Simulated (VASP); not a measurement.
# W in VASP: single point with PBE

Aim: the single point of W with PBE.

Program: VASP 6.6.1. These are calculated values, not measurements. Logs are shortened: lines on timing, memory, paths and dates and some standing lists are left out, and cuts for length are marked.

**1. The cell of the first run**

The cell holds a slab with vacuum, 4 atoms: a = 3.229 Å, b = 3.229 Å, c = 25.368 Å, α = 90.00°, β = 90.00°, γ = 90.00°.

**2. Single point, PBE**

INCAR

```
PREC = Accurate ; ENCUT = 400
EDIFF = 1E-6 ; ISMEAR = 1
SIGMA = 0.1 ; LREAL = False
LASPH = True ; NELM = 120
ALGO = Normal ; ISIF = 2
LWAVE = False ; LCHARG = False
LDIPOL = True ; IDIPOL = 3
DIPOL = 0.5 0.5 0.652 ; GGA = PE
NBANDS = 36 ; GGA_COMPAT = False
NELMDL = -8
```

KPOINTS

```
regular mesh
0
Gamma
  10 10 1
```

POSCAR

```
W
1.0
    3.2288345954      0.0000000000      0.0000000000
    0.0000000000      3.2288345954      0.0000000000
    0.0000000000      0.0000000000     25.3684629111
W
4
Direct
    0.0000000000      0.5000000000      0.5624912491
    0.5000000000      0.0000000000      0.6203796516
    0.0000000000      0.5000000000      0.6858070785
    0.5000000000      0.0000000000      0.7392111635
```

Potentials or basis: VASP PAW PBE potentials, release 64 (W_sv).

The run is started by

```
> cat potpaw_PBE.64/W_sv/POTCAR > POTCAR
> mpirun -np 1 vasp_std > vasp.out
```

OUTCAR:

```text
PREC = Accurate
   ENCUT = 400
   EDIFF = 1E-6
   ISMEAR = 1
   LREAL = False
   LASPH = True
   NELM = 120
   ISIF = 2
   GGA = PE
   NELMDL = -8

 ion  position               nearest neighbor table
   1  0.000  0.500  0.562-   2 2.71   2 2.71   2 2.71   2 2.71   3 3.13
   2  0.500  0.000  0.620-   1 2.71   1 2.71   1 2.71   1 2.71   3 2.82   3 2.82   3 2.82   3 2.82
                             4 3.01
   3  0.000  0.500  0.686-   4 2.65   4 2.65   4 2.65   4 2.65   2 2.82   2 2.82   2 2.82   2 2.82
                             1 3.13
   4  0.500  0.000  0.739-   3 2.65   3 2.65   3 2.65   3 2.65   2 3.01

  LATTYP: Found a simple tetragonal cell.
 ALAT       =     3.2288345954
 C/A-ratio  =     7.8568480861

  Lattice vectors:

 A1 = (   3.2288345954,   0.0000000000,   0.0000000000)
 A2 = (   0.0000000000,   3.2288345954,   0.0000000000)
 A3 = (   0.0000000000,   0.0000000000,  25.3684629111)

Analysis of symmetry for initial positions (statically):
=====================================================================
 Subroutine PRICEL returns:
 Original cell was already a primitive cell.

 Routine SETGRP: Setting up the symmetry group for a
 simple tetragonal supercell.

 Subroutine GETGRP returns: Found  8 space group operations
 (whereof  4 operations were pure point group operations)
 out of a pool of 16 trial point group operations.

The static configuration has the point symmetry C_2v.
 The point group associated with its full space group is C_4v.

Analysis of symmetry for dynamics (positions and initial velocities):
=====================================================================
 Subroutine PRICEL returns:
 Original cell was already a primitive cell.

 Routine SETGRP: Setting up the symmetry group for a
 simple tetragonal supercell.

 Subroutine GETGRP returns: Found  8 space group operations
 (whereof  4 operations were pure point group operations)
 out of a pool of 16 trial point group operations.

The dynamic configuration has the point symmetry C_2v.
 The point group associated with its full space group is C_4v.

 Subroutine INISYM returns: Found  8 space group operations
 (whereof  4 operations are pure point group operations),
 and found     1 'primitive' translations

----------------------------------------------------------------------------------------

                                     Primitive cell

  volume of cell :     264.4757

  direct lattice vectors                    reciprocal lattice vectors
     3.228834595  0.000000000  0.000000000     0.309709268  0.000000000  0.000000000
     0.000000000  3.228834595  0.000000000     0.000000000  0.309709268  0.000000000
     0.000000000  0.000000000 25.368462911     0.000000000  0.000000000  0.039419022

  length of vectors
     3.228834595  3.228834595 25.368462911     0.309709268  0.309709268  0.039419022

  position of ions in fractional coordinates (direct lattice)
     0.000000000  0.500000000  0.562491249
     0.500000000  0.000000000  0.620379652
     0.000000000  0.500000000  0.685807078
     0.500000000  0.000000000  0.739211164

  ion indices of the primitive-cell ions
   primitive index   ion index
                 1           1
                 2           2
                 3           3
                 4           4

----------------------------------------------------------------------------------------

 KPOINTS: regular mesh

Automatic generation of k-mesh.
 Grid dimensions read from file:
 generate k-points for:   10   10    1

 Generating k-lattice:

  Cartesian coordinates                     Fractional coordinates (reciprocal lattice)
     0.030970927  0.000000000  0.000000000     0.100000000  0.000000000  0.000000000
     0.000000000  0.030970927  0.000000000     0.000000000  0.100000000  0.000000000
     0.000000000  0.000000000  0.039419022     0.000000000  0.000000000  1.000000000

  Length of vectors
     0.030970927  0.030970927  0.039419022

  Shift w.r.t. Gamma in fractional coordinates (k-lattice)
     0.000000000  0.000000000  0.000000000

 Subroutine IBZKPT returns following result:
 ===========================================

 Found     21 irreducible k-points:

 Following reciprocal coordinates:
            Coordinates               Weight
  0.000000  0.000000  0.000000      1.000000
  0.100000  0.000000  0.000000      4.000000
  0.200000  0.000000  0.000000      4.000000
  0.300000  0.000000  0.000000      4.000000
  0.400000  0.000000  0.000000      4.000000
  0.500000  0.000000  0.000000      2.000000
[... 13 lines left out ...]
  0.500000  0.400000  0.000000      4.000000
  0.500000  0.500000  0.000000      1.000000
   k-points           NKPTS =     21   k-points in BZ     NKDIM =     21   number of bands    NBANDS=     36
   number of dos      NEDOS =    301   number of ions     NIONS =      4
   total plane-waves  NPLWV =  96768
   dimension x,y,z NGX =    24 NGY =   24 NGZ =  168
   dimension x,y,z NGXF=    48 NGYF=   48 NGZF=  336
   ions per type =               4
   NGX,Y,Z   is equivalent  to a cutoff of  12.36, 12.36, 11.01 a.u.
   NGXF,Y,Z  is equivalent  to a cutoff of  24.71, 24.71, 22.02 a.u.
 SYSTEM =  unknown system
   PREC   = accura    normal or accurate (medium, high low for compatibility)
   ISTART =      0    job   : 0-new  1-cont  2-samecut
   ICHARG =      2    charge: 1-file 2-atom 10-const
   ISPIN  =      1    spin polarized calculation?
   LNONCOLLINEAR =      F non collinear calculations
   LSORBIT =      F    spin-orbit coupling
   LASPH  =      T    aspherical Exc in radial PAW
   ENCUT  =  400.0 eV  29.40 Ry    5.42 a.u.   5.27  5.27 41.37*2*pi/ulx,y,z
   NELM   =    120;   NELMIN=  2; NELMDL= -8     # of ELM steps
   EDIFF  = 0.1E-05   stopping-criterion for ELM
   LREAL  =      F    real-space projection
   EDIFFG = 0.1E-04   stopping-criterion for IOM
   NSW    =      0    number of steps for IOM
   IBRION =     -1    ionic relax: 0-MD 1-quasi-New 2-CG
   NFREE  =      0    steps in history (QN), initial steepest desc. (CG)
   ISIF   =      2    stress and relaxation
   ISYM   =      2    0-nonsym 1-usesym 2-fastsym
   POTIM  = 0.5000    time-step for ionic-motion
   TEBEG  =    0.0;   TEEND  =   0.0 temperature during run
   PSTRESS=    0.0 pullay stress
   NELECT =      56.0000    total number of electrons
   NUPDOWN=      -1.0000    fix difference up-down
   EMIN   =  10.00;   EMAX   =-10.00  energy-range for DOS
   EFERMI =   0.00;   METHOD = LEGACY
   ISMEAR =     1;   SIGMA  =   0.10  broadening in eV -4-tet -1-fermi 0-gaus
   EFERMI_NEDOS =   21; number of points for ismear=-14 and -15
   IALGO  =     38    algorithm
   IMIX   =      4    mixing-type and parameters
     AMIX     =   0.40;   BMIX     =  1.00
     AMIX_MAG =   1.60;   BMIX_MAG =  1.00
  volume/ion in A,a.u.               =      66.12       446.19
  Fermi-wavevector in a.u.,A,eV,Ry     =   0.975758  1.843916 12.954165  0.952104
  Thomas-Fermi vector in A             =   2.106323
   LORBIT       =      0    0 simple, 1 ext, 2 COOP (PROOUT), +10 PAW based schemes
   GGA     = PE    functional components
   LHFCALC =     F    Hartree Fock is set to
   AEXX    =    0.0000 exact exchange contribution
   IVDW    =     0    specifies the selected vdW correction
   LEPSILON=     F    determine dielectric tensor
   LRPA    =     F    only Hartree local field effects (RPA)
 non-spin polarized calculation
 Methfessel and Paxton  Order N= 1 SIGMA  =   0.10
  energy-cutoff  :      400.00
  volume of cell :      264.48
 maximum number of plane-waves:      4832
 NGX is ok and might be reduce to    24
   NGX = 11   NGY = 11   NGZ = 83

 dipolmoment           0.000000      0.000000     -0.002346 electrons x Angstroem

 number of electron      55.9999996 magnetization

 dipolmoment           0.000000      0.000000      0.001671 electrons x Angstroem

 Free energy of the ion-electron system (eV)
  ---------------------------------------------------
  ext. energy  EPLUGINS =         0.00000000
  ---------------------------------------------------
  free energy    TOTEN  =       -46.57570274 eV

  energy without entropy =      -46.56922911  energy(sigma->0) =      -46.57354486

 E-fermi :  -0.3212     XC(G=0):  -4.2489

 val. band max:       -0.3251672639   @ k =   0.2000   0.1000   0.0000
 cond. band min:      -0.3201834695   @ k =   0.2000   0.2000   0.0000
 fundamental gap:      0.0049837944
 Fermi energy:        -0.3211581774

 k-point     1 :       0.0000    0.0000    0.0000
  band No.  band energies     occupation
      1     -74.2475      2.00000
      2     -74.1653      2.00000
      3     -74.0946      2.00000
      4     -73.9758      2.00000
      5     -38.6569      2.00000
      6     -38.6569      2.00000
[... 28 lines left out ...]
     35       2.3812      0.00000
     36       3.0289      0.00000

 k-point     2 :       0.1000    0.0000    0.0000
  band No.  band energies     occupation
      1     -74.2429      2.00000
      2     -74.1618      2.00000
      3     -74.0970      2.00000
      4     -73.9791      2.00000
      5     -38.7289      2.00000
      6     -38.6372      2.00000
[... 28 lines left out ...]
     35       2.1585      0.00000
     36       2.4145      0.00000

 k-point     3 :       0.2000    0.0000    0.0000
  band No.  band energies     occupation
      1     -74.2299      2.00000
      2     -74.1522      2.00000
      3     -74.1041      2.00000
      4     -73.9884      2.00000
      5     -38.8141      2.00000
      6     -38.7251      2.00000
[... 28 lines left out ...]
     35       2.3246      0.00000
     36       2.3904      0.00000

 k-point     4 :       0.3000    0.0000    0.0000
  band No.  band energies     occupation
      1     -74.2110      2.00000
      2     -74.1391      2.00000
      3     -74.1150      2.00000
      4     -74.0018      2.00000
      5     -38.8860      2.00000
      6     -38.8333      2.00000
[... 28 lines left out ...]
     35       2.1584      0.00000
     36       2.5610      0.00000

 k-point     5 :       0.4000    0.0000    0.0000
  band No.  band energies     occupation
      1     -74.1903      2.00000
      2     -74.1349      2.00000
      3     -74.1201      2.00000
      4     -74.0152      2.00000
      5     -38.9331      2.00000
      6     -38.9073      2.00000
[... 538 lines left out ...]
 k-point    19 :       0.4000    0.4000    0.0000
  band No.  band energies     occupation
      1     -74.1742      2.00000
      2     -74.1364      2.00000
      3     -74.1105      2.00000
      4     -74.0153      2.00000
      5     -38.9423      2.00000
      6     -38.9071      2.00000
[... 28 lines left out ...]
     35       2.7072      0.00000
     36       3.0007      0.00000

 k-point    20 :       0.5000    0.4000    0.0000
  band No.  band energies     occupation
      1     -74.1722      2.00000
      2     -74.1369      2.00000
      3     -74.1094      2.00000
      4     -74.0154      2.00000
      5     -38.9507      2.00000
      6     -38.9456      2.00000
[... 28 lines left out ...]
     35       2.9562      0.00000
     36       2.9813      0.00000

 k-point    21 :       0.5000    0.5000    0.0000
  band No.  band energies     occupation
      1     -74.1716      2.00000
      2     -74.1363      2.00000
      3     -74.1087      2.00000
      4     -74.0148      2.00000
      5     -38.9717      2.00000
      6     -38.9717      2.00000
[... 28 lines left out ...]
     35       2.8094      0.00000
     36       2.8247      0.00000

------------------------ aborting loop because EDIFF is reached ----------------------------------------

 vacuum level on the upper side and lower side of the slab       (xc-potential included)         0.007        -0.021

  FORCE on cell =-STRESS in cart. coord.  units (eV):
  Direction    XX          YY          ZZ          XY          YZ          ZX
  --------------------------------------------------------------------------------------
  -------------------------------------------------------------------------------------
  Total       -6.4528973     -6.4528973     -2.3159032      0.0000000      0.0000000      0.0000000
  in kB      -39.0912526    -39.0912526    -14.0295985      0.0000000      0.0000000      0.0000000
  external PRESSURE =     -30.7373679 kB  Pullay stress =       0.0000000 kB

 VOLUME and BASIS-vectors are now :
 -----------------------------------------------------------------------------
  energy-cutoff  :      400.00
  volume of cell :      264.48
      direct lattice vectors                 reciprocal lattice vectors
     3.228834595  0.000000000  0.000000000     0.309709268  0.000000000  0.000000000
     0.000000000  3.228834595  0.000000000     0.000000000  0.309709268  0.000000000
     0.000000000  0.000000000 25.368462911     0.000000000  0.000000000  0.039419022

 POSITION                                       TOTAL-FORCE (eV/Angst)
 -----------------------------------------------------------------------------------
      0.00000      1.61442     14.26954         0.000000      0.000000      1.543780
      1.61442      0.00000     15.73808         0.000000      0.000000     -1.758759
      0.00000      1.61442     17.39787         0.000000      0.000000      0.475911
      1.61442      0.00000     18.75265         0.000000      0.000000     -0.260932
 -----------------------------------------------------------------------------------
    total drift:                                0.000000     -0.000000      0.000658

  FREE ENERGIE OF THE ION-ELECTRON SYSTEM (eV)
  ---------------------------------------------------
  free  energy   TOTEN  =       -46.5757027357 eV

  energy  without entropy=      -46.5692291096  energy(sigma->0) =      -46.57354486

 vacuum level on the upper side and lower side of the slab         3.748         3.719
```

Wall time 6.3 min (1 thread of Intel Xeon 8481C, shared host); peak memory 0.33 GiB.

What came out:

```
Free energy            : -46.5757 eV
Largest force          : 1.759 eV/Å
Band gap on the k mesh : zero (bands 28 and 29 overlap by 1.65 eV)
```

Forces on the atoms (eV/Å):
```
W    0.000  0.000  1.544
W    0.000  0.000 -1.759
W    0.000  0.000  0.476
W    0.000  0.000 -0.261
```

Caveat: spin-orbit coupling is left out, which moves the levels of the heavy elements.
